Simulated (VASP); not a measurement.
# KGe3Pb (P6_3/mmc) in VASP: notebook, part 2 of 2

VASP 6.6.1. Earlier steps stand in the parts before.

## Step 4: Single point, PBE

This run uses another cell than the first one, of 24.54 Å³/atom.

INCAR

```
SYSTEM = KGe3Pb
  ALGO = Normal
  EDIFF = 1E-6
  ENCUT = 520
  GGA = PE
  ISIF = 2
  ISMEAR = 0
  LASPH = .TRUE.
  LCHARG = .FALSE.
  LREAL = .FALSE.
  LWAVE = .FALSE.
  NBANDS = 76
  NELM = 60
  PREC = Accurate
  SIGMA = 0.1
```

KPOINTS

```
k-points
0
G
  3 3 4
  0 0 0
```

POSCAR

```
KGe3Pb
1.0
    6.9217202629      0.0000000000      0.0000000000
   -3.4608601315      5.9943855856      0.0000000000
    0.0000000000      0.0000000000      5.9135833863
K Ge Pb
2 6 2
Direct
    0.3333333333      0.6666666667      0.7500000000
    0.6666666667      0.3333333333      0.2500000000
    0.1460000000      0.2919999999      0.2500000000
    0.8540000000      0.1460000000      0.7500000000
    0.8540000000      0.7080000001      0.7500000000
    0.1460000000      0.8540000000      0.2500000000
    0.7080000001      0.8540000000      0.2500000000
    0.2919999999      0.1460000000      0.7500000000
    0.0000000000      0.0000000000      0.5000000000
    0.0000000000      0.0000000000      0.0000000000
```

Potentials or basis: VASP PAW PBE potentials, release 64 (K_sv, Ge_d, Pb_d).

On the command line:

```
> cat potpaw_PBE.64/K_sv/POTCAR potpaw_PBE.64/Ge_d/POTCAR potpaw_PBE.64/Pb_d/POTCAR > POTCAR
> mpirun -np 1 vasp_std > vasp.out
```

OUTCAR:

```text
SYSTEM = KGe3Pb
   EDIFF = 1E-6
   ENCUT = 520
   GGA = PE
   ISIF = 2
   ISMEAR = 0
   LASPH = .TRUE.
   LREAL = .FALSE.
   NELM = 60
   PREC = Accurate

 ion  position               nearest neighbor table
   1  0.333  0.667  0.750-
   2  0.667  0.333  0.250-
   3  0.146  0.292  0.250-   9 2.29  10 2.29
   4  0.854  0.146  0.750-   9 2.29  10 2.29
   5  0.854  0.708  0.750-   9 2.29  10 2.29
   6  0.146  0.854  0.250-   9 2.29  10 2.29
   7  0.708  0.854  0.250-   9 2.29  10 2.29
   8  0.292  0.146  0.750-   9 2.29  10 2.29
   9  0.000  0.000  0.500-   7 2.29   8 2.29   3 2.29   5 2.29   4 2.29   6 2.29  10 2.96  10 2.96

  10  0.000  0.000  0.000-   7 2.29   8 2.29   3 2.29   5 2.29   4 2.29   6 2.29   9 2.96   9 2.96

  LATTYP: Found a hexagonal cell.
 ALAT       =     6.9217202629
 C/A-ratio  =     0.8543516874

  Lattice vectors:

 A1 = (   6.9217202629,   0.0000000000,   0.0000000000)
 A2 = (  -3.4608601315,   5.9943855856,   0.0000000000)
 A3 = (   0.0000000000,   0.0000000000,   5.9135833863)

Analysis of symmetry for initial positions (statically):
=====================================================================
 Subroutine PRICEL returns:
 Original cell was already a primitive cell.

 Routine SETGRP: Setting up the symmetry group for a
 hexagonal supercell.

 Subroutine GETGRP returns: Found 24 space group operations
 (whereof 12 operations were pure point group operations)
 out of a pool of 24 trial point group operations.

The static configuration has the point symmetry D_3d.
 The point group associated with its full space group is D_6h.

Analysis of symmetry for dynamics (positions and initial velocities):
=====================================================================
 Subroutine PRICEL returns:
 Original cell was already a primitive cell.

 Routine SETGRP: Setting up the symmetry group for a
 hexagonal supercell.

 Subroutine GETGRP returns: Found 24 space group operations
 (whereof 12 operations were pure point group operations)
 out of a pool of 24 trial point group operations.

The dynamic configuration has the point symmetry D_3d.
 The point group associated with its full space group is D_6h.

 Subroutine INISYM returns: Found 24 space group operations
 (whereof 12 operations are pure point group operations),
 and found     1 'primitive' translations

----------------------------------------------------------------------------------------

                                     Primitive cell

  volume of cell :     245.3632

  direct lattice vectors                    reciprocal lattice vectors
     6.921720263  0.000000000  0.000000000     0.144472756  0.083411384  0.000000000
    -3.460860132  5.994385586  0.000000000     0.000000000  0.166822769  0.000000000
     0.000000000  0.000000000  5.913583386     0.000000000  0.000000000  0.169102207

  length of vectors
     6.921720263  6.921720263  5.913583386     0.166822769  0.166822769  0.169102207

  position of ions in fractional coordinates (direct lattice)
     0.333333333  0.666666667  0.750000000
     0.666666667  0.333333333  0.250000000
[... 45 lines left out ...]

 Found      9 irreducible k-points:

 Following reciprocal coordinates:
            Coordinates               Weight
  0.000000  0.000000  0.000000      1.000000
  0.333333  0.000000  0.000000      6.000000
  0.333333  0.333333  0.000000      2.000000
  0.000000  0.000000  0.250000      2.000000
  0.333333  0.000000  0.250000     12.000000
  0.333333  0.333333  0.250000      4.000000
  0.000000  0.000000  0.500000      1.000000
  0.333333  0.000000  0.500000      6.000000
  0.333333  0.333333  0.500000      2.000000
   k-points           NKPTS =      9   k-points in BZ     NKDIM =      9   number of bands    NBANDS=     76
   number of dos      NEDOS =    301   number of ions     NIONS =     10
   total plane-waves  NPLWV = 139968
   dimension x,y,z NGX =    54 NGY =   54 NGZ =   48
   dimension x,y,z NGXF=   108 NGYF=  108 NGZF=   96
   ions per type =               2   6   2
   NGX,Y,Z   is equivalent  to a cutoff of  12.97, 12.97, 13.49 a.u.
   NGXF,Y,Z  is equivalent  to a cutoff of  25.94, 25.94, 26.99 a.u.
 SYSTEM =  KGe3Pb
   PREC   = accura    normal or accurate (medium, high low for compatibility)
   ISTART =      0    job   : 0-new  1-cont  2-samecut
   ICHARG =      2    charge: 1-file 2-atom 10-const
   ISPIN  =      1    spin polarized calculation?
   LNONCOLLINEAR =      F non collinear calculations
   LSORBIT =      F    spin-orbit coupling
   LASPH  =      T    aspherical Exc in radial PAW
   ENCUT  =  520.0 eV  38.22 Ry    6.18 a.u.  12.87 12.87 11.00*2*pi/ulx,y,z
   NELM   =     60;   NELMIN=  2; NELMDL= -5     # of ELM steps
   EDIFF  = 0.1E-05   stopping-criterion for ELM
   LREAL  =      F    real-space projection
[... 7 lines left out ...]
   TEBEG  =    0.0;   TEEND  =   0.0 temperature during run
   PSTRESS=    0.0 pullay stress
   NELECT =     130.0000    total number of electrons
   NUPDOWN=      -1.0000    fix difference up-down
   EMIN   =  10.00;   EMAX   =-10.00  energy-range for DOS
   EFERMI =   0.00;   METHOD = LEGACY
   ISMEAR =     0;   SIGMA  =   0.10  broadening in eV -4-tet -1-fermi 0-gaus
   EFERMI_NEDOS =   21; number of points for ismear=-14 and -15
   IALGO  =     38    algorithm
   IMIX   =      4    mixing-type and parameters
     AMIX     =   0.40;   BMIX     =  1.00
     AMIX_MAG =   1.60;   BMIX_MAG =  1.00
  volume/ion in A,a.u.               =      24.54       165.58
  Fermi-wavevector in a.u.,A,eV,Ry     =   1.324706  2.503331 23.876125  1.754846
  Thomas-Fermi vector in A             =   2.454221
   LORBIT       =      0    0 simple, 1 ext, 2 COOP (PROOUT), +10 PAW based schemes
   GGA     = PE    functional components
   LHFCALC =     F    Hartree Fock is set to
   AEXX    =    0.0000 exact exchange contribution
   IVDW    =     0    specifies the selected vdW correction
   LEPSILON=     F    determine dielectric tensor
   LRPA    =     F    only Hartree local field effects (RPA)
 non-spin polarized calculation
 Gauss-broadening in eV      SIGMA  =   0.10
  energy-cutoff  :      520.00
  volume of cell :      245.36
 maximum number of plane-waves:      6658
 NGX is ok and might be reduce to    54

 number of electron     130.0000022 magnetization

 Free energy of the ion-electron system (eV)
  ---------------------------------------------------
  ext. energy  EPLUGINS =         0.00000000
  ---------------------------------------------------
  free energy    TOTEN  =       -13.74349444 eV

  energy without entropy =      -13.71090078  energy(sigma->0) =      -13.72719761

 E-fermi :   5.2007     XC(G=0):  -9.6084

 val. band max:        5.1788079326   @ k =   0.3333   0.0000   0.2500
 cond. band min:       5.4426822151   @ k =   0.3333   0.3333   0.5000
 fundamental gap:      0.2638742825
 Fermi energy:         5.2006515215

 k-point     1 :       0.0000    0.0000    0.0000
  band No.  band energies     occupation
      1     -25.3986      2.00000
      2     -25.3964      2.00000
      3     -20.1241      2.00000
      4     -20.1241      2.00000
      5     -20.0858      2.00000
      6     -20.0784      2.00000
[... 700 lines left out ...]
     75       9.9196      0.00000
     76       9.9196      0.00000

------------------------ aborting loop because EDIFF is reached ----------------------------------------

  FORCE on cell =-STRESS in cart. coord.  units (eV):
  Direction    XX          YY          ZZ          XY          YZ          ZX
  --------------------------------------------------------------------------------------
  -------------------------------------------------------------------------------------
  Total       54.8578388     54.8578388     90.8716481     -0.0000000      0.0000000      0.0000000
  in kB      358.2117542    358.2117542    593.3754081     -0.0000000      0.0000000      0.0000000
  external PRESSURE =     436.5996389 kB  Pullay stress =       0.0000000 kB

 VOLUME and BASIS-vectors are now :
 -----------------------------------------------------------------------------
  energy-cutoff  :      520.00
  volume of cell :      245.36
      direct lattice vectors                 reciprocal lattice vectors
     6.921720263  0.000000000  0.000000000     0.144472756  0.083411384  0.000000000
    -3.460860132  5.994385586  0.000000000     0.000000000  0.166822769  0.000000000
     0.000000000  0.000000000  5.913583386     0.000000000  0.000000000  0.169102207

 POSITION                                       TOTAL-FORCE (eV/Angst)
 -----------------------------------------------------------------------------------
     -0.00000      3.99626      4.43519        -0.000000      0.000000      0.000000
      3.46086      1.99813      1.47840         0.000000      0.000000      0.000000
      0.00000      1.75036      1.47840        -0.000000      9.771133      0.000000
      5.40586      0.87518      4.43519        -8.462049      4.885566     -0.000000
      3.46086      4.24402      4.43519         0.000000     -9.771133     -0.000000
     -1.94500      5.11921      1.47840         8.462049     -4.885566      0.000000
      1.94500      5.11921      1.47840        -8.462049     -4.885566      0.000000
      1.51586      0.87518      4.43519         8.462049      4.885566     -0.000000
      0.00000      0.00000      2.95679         0.000000      0.000000      0.000000
      0.00000      0.00000      0.00000         0.000000      0.000000      0.000000
 -----------------------------------------------------------------------------------
    total drift:                               -0.000001      0.000001     -0.000000

  FREE ENERGIE OF THE ION-ELECTRON SYSTEM (eV)
  ---------------------------------------------------
  free  energy   TOTEN  =       -13.7434944368 eV

  energy  without entropy=      -13.7109007812  energy(sigma->0) =      -13.72719761
```

It took 4.3 min on 1 thread of Intel Xeon Platinum 8259CL at 2.50GHz (Skylake/Cascade Lake), shared host; peak memory 0.44 GiB.

Results:

- Free energy: -13.7435 eV
- Pressure: 43.7 GPa
- Largest force: 9.771 eV/Å
- Band gap on the k mesh: zero (bands 65 and 66 overlap by 1.16 eV)

Forces on the atoms (eV/Å):
```
K    0.000  0.000  0.000
K    0.000  0.000  0.000
Ge   0.000  9.771  0.000
Ge  -8.462  4.886  0.000
Ge   0.000 -9.771  0.000
Ge   8.462 -4.886  0.000
Ge  -8.462 -4.886  0.000
Ge   8.462  4.886  0.000
Pb   0.000  0.000  0.000
Pb   0.000  0.000  0.000
```

Levels at points of the mesh, in eV from the Fermi level:
| k point | band 61 | band 62 | band 63 | band 64 | band 65 | band 66 | band 67 | band 68 |
| --- | --- | --- | --- | --- | --- | --- | --- | --- |
| (0.00, 0.00, 0.00) | -2.28 | -1.88 | -1.88 | 0.44 | 0.96 | 0.96 | 1.05 | 1.09 |
| (0.00, 0.00, 0.50) | -3.24 | -3.24 | 0.81 | 0.81 | 0.81 | 0.81 | 1.50 | 1.50 |

Caveat: the stress differs along the axes, from 36 to 59 GPa; spin-orbit coupling is left out, which moves the levels of the heavy elements; forces of over 1 eV/Å act on the atoms, so gaps and moduli don't describe the material at rest.

## Step 5: Single point, PBE

INCAR

```
SYSTEM = KGe3Pb
PREC = Accurate
ENCUT = 520
EDIFF = 1E-6
ISMEAR = 0
SIGMA = 0.1
LREAL = .False.
LASPH = .True.
NELM = 100
ALGO = Normal
ISIF = 2
LWAVE = .False.
LCHARG = .True.
GGA = PE
LELF = .True.
LVHAR = .True.
NBANDS = 76
```

KPOINTS

```
regular mesh
0
Gamma
  3 3 4
  0 0 0
```

POSCAR

```
KGe3Pb
1.0
    6.7081881074      0.0000000000      0.0000000000
   -3.3540940537      5.8094613143      0.0000000000
    0.0000000000      0.0000000000      7.7417052923
K Ge Pb
2 6 2
Direct
    0.3333333333      0.6666666667      0.7500000000
    0.6666666667      0.3333333333      0.2500000000
    0.2080495090      0.4160990181      0.2500000000
    0.7919504910      0.2080495090      0.7500000000
    0.7919504910      0.5839009819      0.7500000000
    0.2080495090      0.7919504910      0.2500000000
    0.5839009819      0.7919504910      0.2500000000
    0.4160990181      0.2080495090      0.7500000000
    0.0000000000      0.0000000000      0.5000000000
    0.0000000000      0.0000000000      0.0000000000
```

On the command line:

```
> cat potpaw_PBE.64/K_sv/POTCAR potpaw_PBE.64/Ge_d/POTCAR potpaw_PBE.64/Pb_d/POTCAR > POTCAR
> mpirun -np 1 vasp_std > vasp.out
```

It took 5.6 min on 1 thread of Intel Xeon Platinum 8259CL at 2.50GHz (Skylake/Cascade Lake), shared host; peak memory 0.48 GiB.

Results (log left out):

```
Free energy            : -35.2644 eV
Pressure               : 0.0 GPa
Largest force          : 0.027 eV/Å
Band gap on the k mesh : zero (bands 65 and 66 overlap by 1.04 eV)
```

Forces on the atoms (eV/Å):
```
K    0.000  0.000  0.000
K    0.000  0.000  0.000
Ge   0.000 -0.027  0.000
Ge   0.023 -0.013  0.000
Ge   0.000  0.027  0.000
Ge  -0.023  0.013  0.000
Ge   0.023  0.013  0.000
Ge  -0.023 -0.013  0.000
Pb   0.000  0.000  0.000
Pb   0.000  0.000  0.000
```

Stress tensor (GPa, compression positive):
```
 0.03  0.00  0.00
 0.00  0.03  0.00
 0.00  0.00 -0.08
```

Levels at points of the mesh, in eV from the Fermi level:
| k point | band 61 | band 62 | band 63 | band 64 | band 65 | band 66 | band 67 | band 68 | band 69 | band 70 |
| --- | --- | --- | --- | --- | --- | --- | --- | --- | --- | --- |
| (0.00, 0.00, 0.00) | -1.44 | -1.44 | -1.41 | -1.41 | -1.30 | -0.32 | 0.79 | 0.79 | 2.56 | 2.75 |
| (0.00, 0.00, 0.50) | -2.19 | -2.19 | -1.30 | -1.30 | 0.52 | 0.52 | 0.52 | 0.52 | 2.97 | 2.97 |

Caveat: the k points lie up to 0.36 Å⁻¹ apart, too coarse for converged energies and pressures of a metal; spin-orbit coupling is left out, which moves the levels of the heavy elements.

## Step 6: Overview

| task | cell | k mesh | cutoff (eV) | gap on the mesh (eV) | pressure (GPa) | largest force (eV/Å) |
| --- | --- | --- | --- | --- | --- | --- |
| single point | a = 6.805, b = 6.805, c = 7.520 Å, angles 90.0, 90.0, 120.0°, 10 atoms, atomic positions A | 6 × 6 × 6 | 520 | none | 0.0 | - |
| relaxation of cell and atoms | relaxed from a = 6.708, b = 6.708, c = 7.742 Å, angles 90.0, 90.0, 120.0°, 10 atoms, atomic positions B | 6 × 6 × 6 | 600 | none | 0.0 | 0.01 |
| single point | a = 6.922, b = 6.922, c = 5.914 Å, angles 90.0, 90.0, 120.0°, 10 atoms, atomic positions C | 3 × 3 × 4 | 520 | none | 43.7 | 9.77 |
| single point | a = 6.708, b = 6.708, c = 7.742 Å, angles 90.0, 90.0, 120.0°, 10 atoms, atomic positions B | 3 × 3 × 4 | 520 | none | 0.0 | 0.03 |

Alike in all rows: level PBE; potentials or basis VASP PAW PBE potentials, release 64 (K_sv, Ge_d, Pb_d); no spin polarisation; smearing gaussian 0.1 eV.

Caveats: some runs use coarse meshes; spin-orbit coupling is left out, which moves the levels of the heavy elements; the stress differs along the axes, from 36 to 59 GPa (at least some runs); forces of over 1 eV/Å act on the atoms, so gaps and moduli don't describe the material at rest (at least some runs).

Total energies depend on the potentials used, so only differences within one code and one set of settings carry meaning.

The gap in the log of VASP goes by the Fermi energy; the results here count the filled bands.